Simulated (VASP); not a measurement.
Input of a VASP 6.6.1 run:

The input POSCAR:

```
Li5NbO5
1.0
    4.8361161282     -2.0050601290      0.0023368885
    4.8361161282      2.0050601290      0.0023368885
   -1.8660104389      0.0000000000      5.4785718418
Li Nb O
5 1 5
Direct
    0.7125211891      0.7125211891      0.3443682467
    0.6909067327      0.6909067327      0.8616028509
    0.0000000000      0.0000000000      0.5000000000
    0.3090932673      0.3090932673      0.1383971491
    0.2874788109      0.2874788109      0.6556317533
    0.0000000000      0.0000000000      0.0000000000
    0.8537799495      0.8537799495      0.1737288555
    0.8423584698      0.8423584698      0.6820998100
    0.5000000000      0.5000000000      0.0000000000
    0.1576415302      0.1576415302      0.3179001900
    0.1462200505      0.1462200505      0.8262711445
```

The input INCAR.step1:

```
SYSTEM = Li5NbO5
ALGO = Normal
EDIFF = 1E-4
ENCUT = 520
GGA = PE
ISMEAR = 0
LASPH = .TRUE.
LCHARG = .FALSE.
LREAL = .FALSE.
LWAVE = .TRUE.
NBANDS = 40
NELM = 100
PREC = Accurate
SIGMA = 0.02
```

Contents of INCAR.step2:

```
SYSTEM = Li5NbO5
ALGO = Normal
EDIFF = 1E-6
ENCUT = 520
ISIF = 2
ISMEAR = 0
ISTART = 1
LASPH = .TRUE.
LCHARG = .FALSE.
LMIXTAU = .TRUE.
LREAL = .FALSE.
LWAVE = .FALSE.
METAGGA = R2SCAN
NBANDS = 40
NELM = 100
PREC = Accurate
SIGMA = 0.02
```

Contents of KPOINTS:

```
k-points
0
G
  6 6 4
  0 0 0
```

Potentials or basis: VASP PAW PBE potentials, release 64 (Li_sv, Nb_sv, O).

The run is started by

```console
$ cat potpaw_PBE.64/Li_sv/POTCAR potpaw_PBE.64/Nb_sv/POTCAR potpaw_PBE.64/O/POTCAR > POTCAR
$ cp INCAR.step1 INCAR
$ mpirun -np 1 vasp_std > vasp.out
$ cp INCAR.step2 INCAR
$ mpirun -np 1 vasp_std > vasp.out
```

Question: What does it give for the band gap on the k mesh?

Answer: 3.62 eV (least direct gap 3.68 eV).

Question: Predict the largest force.

Answer: 0.047 eV/Å.

Forces on the atoms (eV/Å):
```
Li   0.047  0.000 -0.005
Li  -0.016  0.000 -0.018
Li   0.000  0.000  0.000
Li   0.016  0.000  0.018
Li  -0.047  0.000  0.005
Nb   0.000  0.000  0.000
O   -0.017  0.000 -0.012
O   -0.010  0.000 -0.029
O    0.000  0.000  0.000
O    0.010  0.000  0.029
O    0.017  0.000  0.012
```

Caveat: the PAW data sets were made with another functional, which shifts forces and pressure a little. A k mesh can miss the band edges.

The r2SCAN single point behind this (11 atoms in its input) took 32 min (wall time) on one MPI rank of AMD EPYC 7R43 (Zen 3). The host was shared with other jobs, which can slow a run.
